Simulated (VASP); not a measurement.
# InP in VASP: notebook

Runs on InP. Level: PBE. Tasks: single point.

Everything below comes from runs of VASP 6.6.1. Logs are shortened: lines on timing, memory, paths and dates and some standing lists are left out, and cuts for length are marked.

### Step 1. The cell of the first run

The cell holds a slab with vacuum, 2 atoms: a = 3.959 Å, b = 3.959 Å, c = 28.000 Å, α = 90.00°, β = 90.00°, γ = 120.00°.

### Step 2. Single point, PBE

INCAR

```
SYSTEM = InP
PREC     = Accurate       ! precision mode
ENCUT    = 400            ! plane-wave cutoff, eV
EDIFF    = 1E-6           ! SCF threshold, eV
ISMEAR   = 0              ! smearing method
SIGMA    = 0.02           ! smearing width, eV
LREAL    = .False.        ! projectors in reciprocal space
LASPH    = .True.         ! aspherical terms in the spheres
NELM     = 120            ! most SCF steps
ALGO     = Normal         ! electronic algorithm
ISIF     = 2              ! what is computed and relaxed
LWAVE    = .False.        ! write WAVECAR
LCHARG   = .True.         ! write CHGCAR
LDIPOL   = .True.       
IDIPOL   = 3            
DIPOL    = 0.5 0.5 0.500
GGA      = PE             ! functional
LELF     = .True.         ! ELF
LVHAR    = .True.       
LVACPOTAV= .True.       
NBANDS   = 16             ! bands
GGA_COMPAT= .False.      
NELMDL   = -8
```

KPOINTS

```
regular mesh
0
Gamma
  9 9 1
  0 0 0
```

POSCAR

```
InP
1.0
    3.9590000000      0.0000000000      0.0000000000
   -1.9795000000      3.4285945736      0.0000000000
    0.0000000000      0.0000000000     28.0000000000
In P
1 1
Direct
    0.3333333333      0.6666666667      0.5025535714
    0.6666666667      0.3333333333      0.4974464286
```

Potentials or basis: VASP PAW PBE potentials, release 64 (In_d, P).

Command:

```bash
> cat potpaw_PBE.64/In_d/POTCAR potpaw_PBE.64/P/POTCAR > POTCAR
> mpirun -np 1 vasp_std > vasp.out
```

OUTCAR:

```text
SYSTEM = InP
   PREC = Accurate
   ENCUT = 400
   EDIFF = 1E-6
   ISMEAR = 0
   LREAL = .False.
   LASPH = .True.
   NELM = 120
   ISIF = 2
   GGA = PE
   NELMDL = -8

 ion  position               nearest neighbor table
   1  0.333  0.667  0.503-   2 2.29   2 2.29   2 2.29
   2  0.667  0.333  0.497-   1 2.29   1 2.29   1 2.29

  LATTYP: Found a hexagonal cell.
 ALAT       =     3.9590000000
 C/A-ratio  =     7.0724930538

  Lattice vectors:

 A1 = (   3.9590000000,   0.0000000000,   0.0000000000)
 A2 = (  -1.9795000000,   3.4285945736,   0.0000000000)
 A3 = (   0.0000000000,   0.0000000000,  28.0000000000)

Analysis of symmetry for initial positions (statically):
=====================================================================
 Subroutine PRICEL returns:
 Original cell was already a primitive cell.

 Routine SETGRP: Setting up the symmetry group for a
 hexagonal supercell.

 Subroutine GETGRP returns: Found  6 space group operations
 (whereof  6 operations were pure point group operations)
 out of a pool of 24 trial point group operations.

The static configuration has the point symmetry C_3v.

Analysis of symmetry for dynamics (positions and initial velocities):
=====================================================================
 Subroutine PRICEL returns:
 Original cell was already a primitive cell.

 Routine SETGRP: Setting up the symmetry group for a
 hexagonal supercell.

 Subroutine GETGRP returns: Found  6 space group operations
 (whereof  6 operations were pure point group operations)
 out of a pool of 24 trial point group operations.

The dynamic configuration has the point symmetry C_3v.

 Subroutine INISYM returns: Found  6 space group operations
 (whereof  6 operations are pure point group operations),
 and found     1 'primitive' translations

----------------------------------------------------------------------------------------

                                     Primitive cell

  volume of cell :     380.0666

  direct lattice vectors                    reciprocal lattice vectors
     3.959000000  0.000000000  0.000000000     0.252589038  0.145832349  0.000000000
    -1.979500000  3.428594574  0.000000000     0.000000000  0.291664698  0.000000000
     0.000000000  0.000000000 28.000000000     0.000000000  0.000000000  0.035714286

  length of vectors
     3.959000000  3.959000000 28.000000000     0.291664698  0.291664698  0.035714286

  position of ions in fractional coordinates (direct lattice)
     0.333333333  0.666666667  0.502553571
     0.666666667  0.333333333  0.497446429

  ion indices of the primitive-cell ions
   primitive index   ion index
                 1           1
                 2           2

----------------------------------------------------------------------------------------

 KPOINTS: regular mesh

Automatic generation of k-mesh.
 Grid dimensions read from file:
 generate k-points for:    9    9    1

 Generating k-lattice:

  Cartesian coordinates                     Fractional coordinates (reciprocal lattice)
     0.028065449  0.016203594  0.000000000     0.111111111  0.000000000  0.000000000
     0.000000000  0.032407189  0.000000000     0.000000000  0.111111111  0.000000000
     0.000000000  0.000000000  0.035714286     0.000000000  0.000000000  1.000000000

  Length of vectors
     0.032407189  0.032407189  0.035714286

  Shift w.r.t. Gamma in fractional coordinates (k-lattice)
     0.000000000  0.000000000  0.000000000

 Subroutine IBZKPT returns following result:
 ===========================================

 Found     12 irreducible k-points:

 Following reciprocal coordinates:
            Coordinates               Weight
  0.000000  0.000000  0.000000      1.000000
  0.111111 -0.000000  0.000000      6.000000
  0.222222  0.000000  0.000000      6.000000
  0.333333  0.000000  0.000000      6.000000
  0.444444  0.000000  0.000000      6.000000
  0.111111  0.111111  0.000000      6.000000
  0.222222  0.111111  0.000000     12.000000
  0.333333  0.111111  0.000000     12.000000
  0.444444  0.111111  0.000000      6.000000
  0.222222  0.222222  0.000000      6.000000
  0.333333  0.222222  0.000000     12.000000
  0.333333  0.333333  0.000000      2.000000
   k-points           NKPTS =     12   k-points in BZ     NKDIM =     12   number of bands    NBANDS=     16
   number of dos      NEDOS =    301   number of ions     NIONS =      2
   total plane-waves  NPLWV = 150528
   dimension x,y,z NGX =    28 NGY =   28 NGZ =  192
   dimension x,y,z NGXF=    56 NGYF=   56 NGZF=  384
   ions per type =               1   1
   NGX,Y,Z   is equivalent  to a cutoff of  11.76, 11.76, 11.40 a.u.
   NGXF,Y,Z  is equivalent  to a cutoff of  23.52, 23.52, 22.80 a.u.
 SYSTEM =  InP
   PREC   = accura    normal or accurate (medium, high low for compatibility)
   ISTART =      0    job   : 0-new  1-cont  2-samecut
   ICHARG =      2    charge: 1-file 2-atom 10-const
   ISPIN  =      1    spin polarized calculation?
   LNONCOLLINEAR =      F non collinear calculations
   LSORBIT =      F    spin-orbit coupling
   LASPH  =      T    aspherical Exc in radial PAW
   ENCUT  =  400.0 eV  29.40 Ry    5.42 a.u.   6.46  6.46 45.66*2*pi/ulx,y,z
   NELM   =    120;   NELMIN=  2; NELMDL= -8     # of ELM steps
   EDIFF  = 0.1E-05   stopping-criterion for ELM
   LREAL  =      F    real-space projection
   EDIFFG = 0.1E-04   stopping-criterion for IOM
   NSW    =      0    number of steps for IOM
   IBRION =     -1    ionic relax: 0-MD 1-quasi-New 2-CG
   NFREE  =      0    steps in history (QN), initial steepest desc. (CG)
   ISIF   =      2    stress and relaxation
   ISYM   =      2    0-nonsym 1-usesym 2-fastsym
   POTIM  = 0.5000    time-step for ionic-motion
   TEBEG  =    0.0;   TEEND  =   0.0 temperature during run
   PSTRESS=    0.0 pullay stress
   NELECT =      18.0000    total number of electrons
   NUPDOWN=      -1.0000    fix difference up-down
   EMIN   =  10.00;   EMAX   =-10.00  energy-range for DOS
   EFERMI =   0.00;   METHOD = LEGACY
   ISMEAR =     0;   SIGMA  =   0.02  broadening in eV -4-tet -1-fermi 0-gaus
   EFERMI_NEDOS =   21; number of points for ismear=-14 and -15
   IALGO  =     38    algorithm
   IMIX   =      4    mixing-type and parameters
     AMIX     =   0.40;   BMIX     =  1.00
     AMIX_MAG =   1.60;   BMIX_MAG =  1.00
  volume/ion in A,a.u.               =     190.03      1282.41
  Fermi-wavevector in a.u.,A,eV,Ry     =   0.592306  1.119295  4.773275  0.350826
  Thomas-Fermi vector in A             =   1.641069
   LORBIT       =      0    0 simple, 1 ext, 2 COOP (PROOUT), +10 PAW based schemes
   GGA     = PE    functional components
   LHFCALC =     F    Hartree Fock is set to
   AEXX    =    0.0000 exact exchange contribution
   IVDW    =     0    specifies the selected vdW correction
   LEPSILON=     F    determine dielectric tensor
   LRPA    =     F    only Hartree local field effects (RPA)
 non-spin polarized calculation
 Gauss-broadening in eV      SIGMA  =   0.02
  energy-cutoff  :      400.00
  volume of cell :      380.07
 maximum number of plane-waves:      6957
 NGX is ok and might be reduce to    28
   NGX = 13   NGY = 13   NGZ = 91

 dipolmoment           0.000000      0.000000      0.000001 electrons x Angstroem

 number of electron      17.9999993 magnetization

 dipolmoment           0.000000      0.000000     -0.025965 electrons x Angstroem

 Free energy of the ion-electron system (eV)
  ---------------------------------------------------
  ext. energy  EPLUGINS =         0.00000000
  ---------------------------------------------------
  free energy    TOTEN  =        -7.00590614 eV

  energy without entropy =       -7.00590614  energy(sigma->0) =       -7.00590614

 E-fermi :  -3.6766     XC(G=0):  -1.6269

 val. band max:       -3.7680173057   @ k =   0.3333   0.3333   0.0000
 cond. band min:      -1.7737757995   @ k =   0.0000   0.0000   0.0000
 fundamental gap:      1.9942415062
 Fermi energy:        -3.6766388765

 k-point     1 :       0.0000    0.0000    0.0000
  band No.  band energies     occupation
      1     -18.3187      2.00000
      2     -18.1211      2.00000
      3     -18.1211      2.00000
      4     -17.8120      2.00000
      5     -17.8120      2.00000
      6     -14.5830      2.00000
[... 8 lines left out ...]
     15       1.4333      0.00000
     16       1.6689      0.00000

 k-point     2 :       0.1111   -0.0000    0.0000
  band No.  band energies     occupation
      1     -18.3150      2.00000
      2     -18.1087      2.00000
      3     -18.1025      2.00000
      4     -17.8192      2.00000
      5     -17.8134      2.00000
      6     -14.4666      2.00000
[... 8 lines left out ...]
     15       1.7959      0.00000
     16       2.1143      0.00000

 k-point     3 :       0.2222    0.0000    0.0000
  band No.  band energies     occupation
      1     -18.3195      2.00000
      2     -18.0654      2.00000
      3     -18.0552      2.00000
      4     -17.8371      2.00000
      5     -17.8166      2.00000
      6     -14.1189      2.00000
[... 8 lines left out ...]
     15       2.3361      0.00000
     16       2.5311      0.00000

 k-point     4 :       0.3333    0.0000    0.0000
  band No.  band energies     occupation
      1     -18.3383      2.00000
      2     -18.0062      2.00000
      3     -18.0005      2.00000
      4     -17.8569      2.00000
      5     -17.8199      2.00000
      6     -13.5746      2.00000
[... 8 lines left out ...]
     15       3.1535      0.00000
     16       3.3411      0.00000
[... 96 lines left out ...]
 k-point    10 :       0.2222    0.2222    0.0000
  band No.  band energies     occupation
      1     -18.3146      2.00000
      2     -18.0345      2.00000
      3     -17.9604      2.00000
      4     -17.8589      2.00000
      5     -17.8282      2.00000
      6     -13.2620      2.00000
[... 8 lines left out ...]
     15       3.1162      0.00000
     16       3.3778      0.00000

 k-point    11 :       0.3333    0.2222    0.0000
  band No.  band energies     occupation
      1     -18.3100      2.00000
      2     -17.9997      2.00000
      3     -17.9580      2.00000
      4     -17.8639      2.00000
      5     -17.8347      2.00000
      6     -12.7704      2.00000
[... 8 lines left out ...]
     15       4.1185      0.00000
     16       4.2945      0.00000

 k-point    12 :       0.3333    0.3333    0.0000
  band No.  band energies     occupation
      1     -18.2953      2.00000
      2     -17.9817      2.00000
      3     -17.9783      2.00000
      4     -17.8611      2.00000
      5     -17.8419      2.00000
      6     -12.5638      2.00000
[... 8 lines left out ...]
     15       4.7227      0.00000
     16       5.1080      0.00000

------------------------ aborting loop because EDIFF is reached ----------------------------------------

  FORCE on cell =-STRESS in cart. coord.  units (eV):
  Direction    XX          YY          ZZ          XY          YZ          ZX
  --------------------------------------------------------------------------------------
  -------------------------------------------------------------------------------------
  Total        7.5818117      7.5818117      0.0294564     -0.0000000      0.0000000      0.0000000
  in kB       31.9612615     31.9612615      0.1241739     -0.0000000      0.0000000      0.0000000
  external PRESSURE =      21.3488990 kB  Pullay stress =       0.0000000 kB

 VOLUME and BASIS-vectors are now :
 -----------------------------------------------------------------------------
  energy-cutoff  :      400.00
  volume of cell :      380.07
      direct lattice vectors                 reciprocal lattice vectors
     3.959000000  0.000000000  0.000000000     0.252589038  0.145832349  0.000000000
    -1.979500000  3.428594574  0.000000000     0.000000000  0.291664698  0.000000000
     0.000000000  0.000000000 28.000000000     0.000000000  0.000000000  0.035714286

 POSITION                                       TOTAL-FORCE (eV/Angst)
 -----------------------------------------------------------------------------------
     -0.00000      2.28573     14.07150        -0.000000      0.000000      0.322149
      1.97950      1.14286     13.92850         0.000000     -0.000000     -0.322149
 -----------------------------------------------------------------------------------
    total drift:                               -0.000000      0.000001     -0.000146

  FREE ENERGIE OF THE ION-ELECTRON SYSTEM (eV)
  ---------------------------------------------------
  free  energy   TOTEN  =        -7.0059061410 eV

  energy  without entropy=       -7.0059061410  energy(sigma->0) =       -7.00590614

 vacuum level on the upper side and lower side of the slab         1.133         1.479
```

Wall time 2 min (1 thread of Intel Xeon 8481C, shared host); peak memory 0.39 GiB.

What came out:

```
Free energy            : -7.0059 eV
Largest force          : 0.322 eV/Å
Band gap on the k mesh : 1.99 eV (least direct gap 2.11 eV)
```

Forces in eV/Å, atoms in the order of the input:
```
In   0.000  0.000  0.322
P    0.000  0.000 -0.322
```

Levels at points of the mesh, in eV from the valence-band top:
```csv
k point,band 5,band 6,band 7,band 8,band 9,band 10,band 11,band 12,band 13,band 14
"(0.00, 0.00, 0.00)",-14.04,-10.82,-2.25,-0.11,-0.11,1.99,4.12,4.77,5.00,5.20
```

Caveat: spin-orbit coupling is left out, which moves the levels of the heavy elements.

[end of part 1 of 2]
